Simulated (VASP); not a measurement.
Write the native input for VASP 6.6.1 that does the following.

- Task: relaxation of the atoms
- Functional: PBE
- Potentials or basis: VASP PAW PBE potentials, release 64 (Al, H)
- Cutoff: 520 eV
- k mesh: 5 × 4 × 1
- Occupations: gaussian, width 0.1 eV
- Spin: no spin polarisation
- Dipole correction: yes
- Atoms held fixed (from 0): [0, 1, 2, 3, 4, 5, 6, 7, 8, 9, 10, 11, 12, 13, 14, 15]
- Further INCAR settings: LREAL = Auto; ALGO = Fast; EDIFF = 1e-07; IBRION = 2; EDIFFG = -0.025; NSW = 36
- Atoms held along some axes (from 0): atom 16 along a and b

The structure of Al16H lies in POSCAR:

```
Al16H
1.0
    5.7135165839      0.0000000000      0.0000000000
    0.0000000000      8.0801326418      0.0000000000
    0.0000000000      0.0000000000     19.7432786746
Al H
16 1
Selective dynamics
Direct
    0.2500000000      0.2500000000      0.2026005947  F F F
    0.2500000000      0.7500000000      0.2026005947  F F F
    0.7500000000      0.2500000000      0.2026005947  F F F
    0.7500000000      0.7500000000      0.2026005947  F F F
    0.0000000000      0.0000000000      0.2749482108  F F F
    0.0000000000      0.5000000000      0.2749482108  F F F
    0.5000000000      0.0000000000      0.2749482108  F F F
    0.5000000000      0.5000000000      0.2749482108  F F F
    0.2500000000      0.2500000000      0.3495466417  F F F
    0.2500000000      0.7500000000      0.3495466417  F F F
    0.7500000000      0.2500000000      0.3495466417  F F F
    0.7500000000      0.7500000000      0.3495466417  F F F
    0.0000000000      0.0000000000      0.4175232904  F F F
    0.0000000000      0.5000000000      0.4175232904  F F F
    0.5000000000      0.0000000000      0.4175232904  F F F
    0.5000000000      0.5000000000      0.4175232904  F F F
    0.2500000000      0.1666666667      0.4457335556  F F T
```

These files were run (other wordings do the same):

INCAR

```
SYSTEM = Al16H
PREC = Accurate
ENCUT = 520
EDIFF = 1E-7
ISMEAR = 0
SIGMA = 0.1
LREAL = Auto
LASPH = .True.
NELM = 80
ALGO = Fast
ISIF = 2
LWAVE = .False.
LCHARG = .False.
LDIPOL = .True.
IDIPOL = 3
DIPOL = 0.5 0.5 0.319
GGA = PE
IBRION = 2
NSW = 36
EDIFFG = -0.025
```

KPOINTS

```
Automatic mesh
0
Gamma
  5 4 1
  0 0 0
```

Potentials or basis: VASP PAW PBE potentials, release 64 (Al, H).

Launch:

```sh
$ cat potpaw_PBE.64/Al/POTCAR potpaw_PBE.64/H/POTCAR > POTCAR
$ mpirun -np 1 vasp_std > vasp.out
```

It gave:

* Energy gained by relaxing: 2.9 meV/atom
* Ionic steps: 5
* Band gap on the k mesh: zero (an odd number of electrons rules out a gap without spin polarisation)

It took 30 min on 1 thread of Oxide Virtual Turin-like Processor, on a shared host, peak memory 0.88 GiB.
